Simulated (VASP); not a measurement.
# AlPt (P2_13) in VASP: single point with PBEsol

Aim: the single point of AlPt with PBEsol.

Everything below comes from runs of VASP 6.6.1. Logs are shortened: lines on timing, memory, paths and dates and some standing lists are left out, and cuts for length are marked.

## 1. The cell of the first run

The structure is cubic, space group P2_13 (No. 198). Conventional cell: a = 4.869 Å, b = 4.869 Å, c = 4.869 Å, α = 90.00°, β = 90.00°, γ = 90.00°. Al (site symmetry 3) has 7 Pt at 2.60 to 2.61 Å and 6 Al at 3.01 Å within 3.4 Å. Within 3.4 Å of Pt (site symmetry 3) lie 7 Al at 2.60 to 2.61 Å and 6 Pt at 3.01 Å.

## 2. Single point, PBEsol

The input, POSCAR:

```
AlPt
1.0
    4.8685044081      0.0000000000      0.0000000000
    0.0000000000      4.8685044081      0.0000000000
    0.0000000000      0.0000000000      4.8685044081
Al Pt
4 4
Direct
    0.8441717374      0.8441717374      0.8441717374
    0.6558282626      0.1558282626      0.3441717374
    0.3441717374      0.6558282626      0.1558282626
    0.1558282626      0.3441717374      0.6558282626
    0.1539828110      0.1539828110      0.1539828110
    0.3460171890      0.8460171890      0.6539828110
    0.6539828110      0.3460171890      0.8460171890
    0.8460171890      0.6539828110      0.3460171890
```

The input, INCAR.step1:

```
SYSTEM = AlPt
PREC = Accurate ; ENCUT = 520
EDIFF = 1E-6 ; ISMEAR = 0
SIGMA = 0.1 ; LREAL = .False.
LASPH = .True. ; NELM = 80
ALGO = Fast ; ISIF = 2
LWAVE = .False. ; LCHARG = .True.
LMAXMIX = 4 ; GGA = PS
NBANDS = 36
```

The input, KPOINTS.step1:

```
regular mesh
0
Gamma
  8 8 8
  0 0 0
```

The input, INCAR.step2:

```
SYSTEM = AlPt
PREC = Accurate ; ENCUT = 520
EDIFF = 1E-6 ; ISMEAR = -5
SIGMA = 0.1 ; LREAL = .False.
LASPH = .True. ; NELM = 80
ALGO = Fast ; ISIF = 2
LWAVE = .False. ; LCHARG = .False.
LMAXMIX = 4 ; GGA = PS
LORBIT = 11 ; NBANDS = 36
NEDOS = 1001 ; ICHARG = 11
```

The input, KPOINTS.step2:

```
regular mesh
0
Gamma
  12 12 12
  0 0 0
```

Potentials or basis: VASP PAW PBE potentials, release 64 (Al, Pt).

Launch:

```console
cat potpaw_PBE.64/Al/POTCAR potpaw_PBE.64/Pt/POTCAR > POTCAR
cp INCAR.step1 INCAR
cp KPOINTS.step1 KPOINTS
mpirun -np 1 vasp_std > vasp.out
cp INCAR.step2 INCAR
cp KPOINTS.step2 KPOINTS
mpirun -np 1 vasp_std > vasp.out
```

OUTCAR:

```text
SYSTEM = AlPt
   PREC = Accurate
   ENCUT = 520
   EDIFF = 1E-6
   ISMEAR = -5
   LREAL = .False.
   LASPH = .True.
   NELM = 80
   ISIF = 2
   GGA = PS
   LORBIT = 11
   ICHARG = 11

 ion  position               nearest neighbor table
   1  0.844  0.844  0.844-   6 2.60   7 2.60   8 2.60   5 2.61   7 2.61   8 2.61   6 2.61   3 3.01
                             4 3.01   2 3.01   2 3.01   4 3.01   3 3.01
   2  0.656  0.156  0.344-   5 2.60   7 2.60   8 2.60   6 2.61   7 2.61   8 2.61   5 2.61   1 3.01
                             1 3.01   3 3.01   3 3.01   4 3.01   4 3.01
   3  0.344  0.656  0.156-   5 2.60   6 2.60   8 2.60   7 2.61   8 2.61   6 2.61   5 2.61   1 3.01
                             4 3.01   2 3.01   2 3.01   4 3.01   1 3.01
   4  0.156  0.344  0.656-   5 2.60   6 2.60   7 2.60   8 2.61   6 2.61   5 2.61   7 2.61   1 3.01
                             3 3.01   2 3.01   1 3.01   2 3.01   3 3.01
   5  0.154  0.154  0.154-   2 2.60   3 2.60   4 2.60   1 2.61   3 2.61   4 2.61   2 2.61   6 3.01
                             7 3.01   8 3.01   6 3.01   8 3.01   7 3.01
   6  0.346  0.846  0.654-   1 2.60   3 2.60   4 2.60   2 2.61   3 2.61   4 2.61   1 2.61   8 3.01
                             5 3.01   5 3.01   7 3.01   7 3.01   8 3.01
   7  0.654  0.346  0.846-   1 2.60   2 2.60   4 2.60   3 2.61   4 2.61   2 2.61   1 2.61   8 3.01
                             5 3.01   8 3.01   6 3.01   6 3.01   5 3.01
   8  0.846  0.654  0.346-   1 2.60   2 2.60   3 2.60   4 2.61   2 2.61   1 2.61   3 2.61   7 3.01
                             5 3.01   7 3.01   5 3.01   6 3.01   6 3.01

  LATTYP: Found a simple cubic cell.
 ALAT       =     4.8685044081

  Lattice vectors:

 A1 = (   4.8685044081,   0.0000000000,   0.0000000000)
 A2 = (   0.0000000000,   4.8685044081,   0.0000000000)
 A3 = (   0.0000000000,   0.0000000000,   4.8685044081)

Analysis of symmetry for initial positions (statically):
=====================================================================
 Subroutine PRICEL returns:
 Original cell was already a primitive cell.

 Routine SETGRP: Setting up the symmetry group for a
 simple cubic supercell.

 Subroutine GETGRP returns: Found 12 space group operations
 (whereof  3 operations were pure point group operations)
 out of a pool of 48 trial point group operations.

The static configuration has the point symmetry C_3 .
 The point group associated with its full space group is T   .

Analysis of symmetry for dynamics (positions and initial velocities):
=====================================================================
 Subroutine PRICEL returns:
 Original cell was already a primitive cell.

 Routine SETGRP: Setting up the symmetry group for a
 simple cubic supercell.

 Subroutine GETGRP returns: Found 12 space group operations
 (whereof  3 operations were pure point group operations)
 out of a pool of 48 trial point group operations.

The dynamic configuration has the point symmetry C_3 .
 The point group associated with its full space group is T   .

 Subroutine INISYM returns: Found 12 space group operations
 (whereof  3 operations are pure point group operations),
 and found     1 'primitive' translations

----------------------------------------------------------------------------------------

                                     Primitive cell

  volume of cell :     115.3949

  direct lattice vectors                    reciprocal lattice vectors
     4.868504408  0.000000000  0.000000000     0.205401889  0.000000000  0.000000000
     0.000000000  4.868504408  0.000000000     0.000000000  0.205401889  0.000000000
     0.000000000  0.000000000  4.868504408     0.000000000  0.000000000  0.205401889

  length of vectors
     4.868504408  4.868504408  4.868504408     0.205401889  0.205401889  0.205401889

  position of ions in fractional coordinates (direct lattice)
     0.844171737  0.844171737  0.844171737
     0.655828263  0.155828263  0.344171737
     0.344171737  0.655828263  0.155828263
     0.155828263  0.344171737  0.655828263
     0.153982811  0.153982811  0.153982811
     0.346017189  0.846017189  0.653982811
     0.653982811  0.346017189  0.846017189
     0.846017189  0.653982811  0.346017189

  ion indices of the primitive-cell ions
   primitive index   ion index
                 1           1
                 2           2
                 3           3
[... 24 lines left out ...]
  Shift w.r.t. Gamma in fractional coordinates (k-lattice)
     0.000000000  0.000000000  0.000000000

 TETIRR: Found   1645 inequivalent tetrahedra from    10368

 Subroutine IBZKPT returns following result:
 ===========================================

 Found    119 irreducible k-points:

 Following reciprocal coordinates:
            Coordinates               Weight
  0.000000  0.000000  0.000000      1.000000
  0.083333  0.000000  0.000000      6.000000
  0.166667  0.000000  0.000000      6.000000
  0.250000  0.000000  0.000000      6.000000
  0.333333  0.000000  0.000000      6.000000
  0.416667  0.000000  0.000000      6.000000
[... 16 lines left out ...]
 -0.166667  0.333333  0.000000     12.000000
  0.416667  0.166667  0.000000     12.000000
 [... further k-points ...]
   k-points           NKPTS =    119   k-points in BZ     NKDIM =    119   number of bands    NBANDS=     36
   number of dos      NEDOS =   1001   number of ions     NIONS =      8
   total plane-waves  NPLWV =  46656
   dimension x,y,z NGX =    36 NGY =   36 NGZ =   36
   dimension x,y,z NGXF=    72 NGYF=   72 NGZF=   72
   ions per type =               4   4
   NGX,Y,Z   is equivalent  to a cutoff of  12.29, 12.29, 12.29 a.u.
   NGXF,Y,Z  is equivalent  to a cutoff of  24.59, 24.59, 24.59 a.u.
 SYSTEM =  AlPt
   PREC   = accura    normal or accurate (medium, high low for compatibility)
   ISTART =      0    job   : 0-new  1-cont  2-samecut
   ICHARG =     11    charge: 1-file 2-atom 10-const
   ISPIN  =      1    spin polarized calculation?
   LNONCOLLINEAR =      F non collinear calculations
   LSORBIT =      F    spin-orbit coupling
   LASPH  =      T    aspherical Exc in radial PAW
   ENCUT  =  520.0 eV  38.22 Ry    6.18 a.u.   9.05  9.05  9.05*2*pi/ulx,y,z
   NELM   =     80;   NELMIN=  2; NELMDL=  0     # of ELM steps
   EDIFF  = 0.1E-05   stopping-criterion for ELM
   LREAL  =      F    real-space projection
   EDIFFG = 0.1E-04   stopping-criterion for IOM
   NSW    =      0    number of steps for IOM
   IBRION =     -1    ionic relax: 0-MD 1-quasi-New 2-CG
   NFREE  =      0    steps in history (QN), initial steepest desc. (CG)
   ISIF   =      2    stress and relaxation
   ISYM   =      2    0-nonsym 1-usesym 2-fastsym
   POTIM  = 0.5000    time-step for ionic-motion
   TEBEG  =    0.0;   TEEND  =   0.0 temperature during run
   PSTRESS=    0.0 pullay stress
   NELECT =      52.0000    total number of electrons
   NUPDOWN=      -1.0000    fix difference up-down
   EMIN   =  10.00;   EMAX   =-10.00  energy-range for DOS
   EFERMI =   0.00;   METHOD = LEGACY
   ISMEAR =    -5;   SIGMA  =   0.10  broadening in eV -4-tet -1-fermi 0-gaus
   EFERMI_NEDOS =   21; number of points for ismear=-14 and -15
   IALGO  =     68    algorithm
   IMIX   =      4    mixing-type and parameters
     AMIX     =   0.40;   BMIX     =  1.00
     AMIX_MAG =   1.60;   BMIX_MAG =  1.00
  volume/ion in A,a.u.               =      14.42        97.34
  Fermi-wavevector in a.u.,A,eV,Ry     =   1.255106  2.371806 21.433133  1.575291
  Thomas-Fermi vector in A             =   2.388879
   LORBIT       =     11    0 simple, 1 ext, 2 COOP (PROOUT), +10 PAW based schemes
   GGA     = PS    functional components
   LHFCALC =     F    Hartree Fock is set to
   AEXX    =    0.0000 exact exchange contribution
   IVDW    =     0    specifies the selected vdW correction
   LEPSILON=     F    determine dielectric tensor
   LRPA    =     F    only Hartree local field effects (RPA)
 non-spin polarized calculation
 RMM-DIIS sequential band-by-band and
 Fermi weights with tetrahedron method with Bloechl corrections
  energy-cutoff  :      520.00
  volume of cell :      115.39
 maximum number of plane-waves:      3136

 number of electron      51.9999991 magnetization

 Free energy of the ion-electron system (eV)
  ---------------------------------------------------
  ext. energy  EPLUGINS =         0.00000000
  ---------------------------------------------------
  free energy    TOTEN  =       -52.64922172 eV

  energy without entropy =      -52.64922172  energy(sigma->0) =      -52.64922172

 E-fermi :  10.4547     XC(G=0): -12.3023

 val. band max:       10.5108883438   @ k =  -0.3333   0.4167   0.0000
 cond. band min:      10.2759464549   @ k =   0.0000   0.0000   0.0000
 fundamental gap:     -0.2349418889
 Fermi energy:        10.4546641409

 k-point     1 :       0.0000    0.0000    0.0000
  band No.  band energies     occupation
      1      -0.7942      2.00000
      2       3.5419      2.00000
      3       3.5419      2.00000
      4       3.5419      2.00000
      5       4.9885      2.00000
      6       4.9885      2.00000
[... 925 lines left out ...]
     35      15.8410      0.00000
     36      17.7855      0.00000

 [... further k-points ...]

------------------------ aborting loop because EDIFF is reached ----------------------------------------

  FORCE on cell =-STRESS in cart. coord.  units (eV):
  Direction    XX          YY          ZZ          XY          YZ          ZX
  --------------------------------------------------------------------------------------
  -------------------------------------------------------------------------------------
  Total       -0.2631964     -0.2631964     -0.2631964      0.0000000      0.0000000      0.0000000
  in kB       -3.6542965     -3.6542965     -3.6542965      0.0000000      0.0000000      0.0000000
  external PRESSURE =      -3.6542965 kB  Pullay stress =       0.0000000 kB

 VOLUME and BASIS-vectors are now :
 -----------------------------------------------------------------------------
  energy-cutoff  :      520.00
  volume of cell :      115.39
      direct lattice vectors                 reciprocal lattice vectors
     4.868504408  0.000000000  0.000000000     0.205401889  0.000000000  0.000000000
     0.000000000  4.868504408  0.000000000     0.000000000  0.205401889  0.000000000
     0.000000000  0.000000000  4.868504408     0.000000000  0.000000000  0.205401889

 POSITION                                       TOTAL-FORCE (eV/Angst)
 -----------------------------------------------------------------------------------
      4.10985      4.10985      4.10985         0.001031      0.001031      0.001031
      3.19290      0.75865      1.67560        -0.001031     -0.001031      0.001031
      1.67560      3.19290      0.75865         0.001031     -0.001031     -0.001031
      0.75865      1.67560      3.19290        -0.001031      0.001031     -0.001031
      0.74967      0.74967      0.74967         0.001553      0.001553      0.001553
      1.68459      4.11884      3.18392        -0.001553     -0.001553      0.001553
      3.18392      1.68459      4.11884         0.001553     -0.001553     -0.001553
      4.11884      3.18392      1.68459        -0.001553      0.001553     -0.001553
 -----------------------------------------------------------------------------------
    total drift:                                0.000000      0.000000      0.000000

  FREE ENERGIE OF THE ION-ELECTRON SYSTEM (eV)
  ---------------------------------------------------
  free  energy   TOTEN  =       -52.6492217172 eV

  energy  without entropy=      -52.6492217172  energy(sigma->0) =      -52.64922172

 total charge

# of ion       s       p       d       tot
------------------------------------------
    1        0.375   0.389   0.000   0.764
    2        0.375   0.389   0.000   0.764
    3        0.375   0.389   0.000   0.764
    4        0.375   0.389   0.000   0.764
    5        0.679   0.669   8.184   9.532
    6        0.679   0.669   8.184   9.532
    7        0.679   0.669   8.184   9.532
    8        0.679   0.669   8.184   9.532
--------------------------------------------------
tot          4.214   4.233  32.737  41.184
```

Wall time 5.6 min (1 thread of AMD EPYC 7R13 (Zen 3), shared host); peak memory 0.44 GiB.

Results:

```
Valence electrons inside the program's atomic spheres : Al 0.76; Pt 9.53
```

Caveat: the PAW data sets were made with another functional, which shifts forces and pressure a little; spin-orbit coupling is left out, which moves the levels of the heavy elements.
